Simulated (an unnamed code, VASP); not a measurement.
Two plane-wave programs on Na4H

The input INCAR:

```
SYSTEM = Na4H
PREC = Accurate
ENCUT = 400
EDIFF = 1E-6
ISMEAR = 0
SIGMA = 0.1
LREAL = .False.
LASPH = .True.
NELM = 120
ALGO = Normal
ISIF = 2
LWAVE = .False.
LCHARG = .False.
LDIPOL = .True.
IDIPOL = 3
DIPOL = 0.5 0.5 0.289
GGA = PE
NBANDS = 40
GGA_COMPAT = .False.
NELMDL = -8
```

File KPOINTS:

```
Automatic mesh
0
Gamma
  4 4 1
  0 0 0
```

The input POSCAR:

```
Na4H
1.0
    7.2665054626      0.0000000000      0.0000000000
   -2.4221684875      6.8509270508      0.0000000000
    0.0000000000      0.0000000000     20.9665384335
Na H
8 2
Direct
    0.2500000000      0.2500000000      0.1907801811
    0.2500000000      0.7500000000      0.1907801811
    0.7500000000      0.2500000000      0.1907801811
    0.7500000000      0.7500000000      0.1907801811
    0.0000000000      0.0000000000      0.3322693660
    0.0000000000      0.5000000000      0.3322693660
    0.5000000000      0.0000000000      0.3322693660
    0.5000000000      0.5000000000      0.3322693660
    0.0637974121      0.3333333333      0.3995193799
    0.2695359212      0.3333333333      0.3995193799
```

Input for the unnamed code:

```yaml
crystal:
  lattice:
    - [7.2665054626, 0.0, 0.0]
    - [-2.4221684875, 6.8509270508, 0.0]
    - [0.0, 0.0, 20.9665384335]
  atoms:
    - { symbol: Na, position: [0.25, 0.25, 0.1907801811] }
    - { symbol: Na, position: [0.25, 0.75, 0.1907801811] }
    - { symbol: Na, position: [0.75, 0.25, 0.1907801811] }
    - { symbol: Na, position: [0.75, 0.75, 0.1907801811] }
    - { symbol: Na, position: [0.0, 0.0, 0.332269366] }
    - { symbol: Na, position: [0.0, 0.5, 0.332269366] }
    - { symbol: Na, position: [0.5, 0.0, 0.332269366] }
    - { symbol: Na, position: [0.5, 0.5, 0.332269366] }
    - { symbol: H, position: [0.0637974121, 0.3333333333, 0.3995193799] }
    - { symbol: H, position: [0.2695359212, 0.3333333333, 0.3995193799] }
basis:
  ecutwfc: 420
kpoints:
  mp_grid: { grid: [4, 4, 1] }
hamiltonian:
  xc: pbe
scf:
  occupations: { method: gaussian, width: 0.1 }
output:
  forces: true
  eigenvalues: true
efield:
  axis: 3
  dipole_correction: true
  ramp_width: 0.04
```

Alike in both runs: task single point; functional PBE; k mesh 4 × 4 × 1; occupations gaussian, width 0.1 eV; no spin polarisation.

```csv
,VASP,unnamed code
version,VASP 6.6.1,unnamed code
potentials or method,"VASP PAW PBE potentials, release 64 (Na_pv, H)","scalar-relativistic, plane waves, PAW"
plane-wave cutoff (eV),400,420
valence electrons in the cell,58,74
```

|  | VASP | unnamed code | unnamed code less VASP |
| --- | --- | --- | --- |
| gap on the k mesh at the Fermi level (eV) | none | none | - |
| rms of the force components (eV/Å) | 0.265 | 0.264 | -0.0009 |

Atom by atom the forces differ by 0.003 eV/Å (rms over components). A gap of «none» marks a metal or a gap that the smearing closes. With one functional, cell and mesh, what is left measures potentials, basis and numerics. VASP's potentials hold 58 valence electrons a cell and the unnamed code's 74, so a difference there can come from the potentials and not from the codes.

Cost of the runs:

|  | unnamed code | VASP |
| --- | --- | --- |
| wall time | 19 s | not given |
| run on | 1 thread | 1 core |
| processor | AMD EPYC 7R43 (Zen 3) | virtual AMD Turin |
| launch command | `dft run input.yaml --threads 1 --pin off --max-ram 3072MiB --backend cpu --events-out ev --progress --plain --runs-dir out` | `mpirun -np 1 vasp_std > vasp.out` |

Each run was timed once on a shared host, so it is rough. A run may also have computed things that aren't shown. The unnamed code was a development build. These times show the scale of the cost.
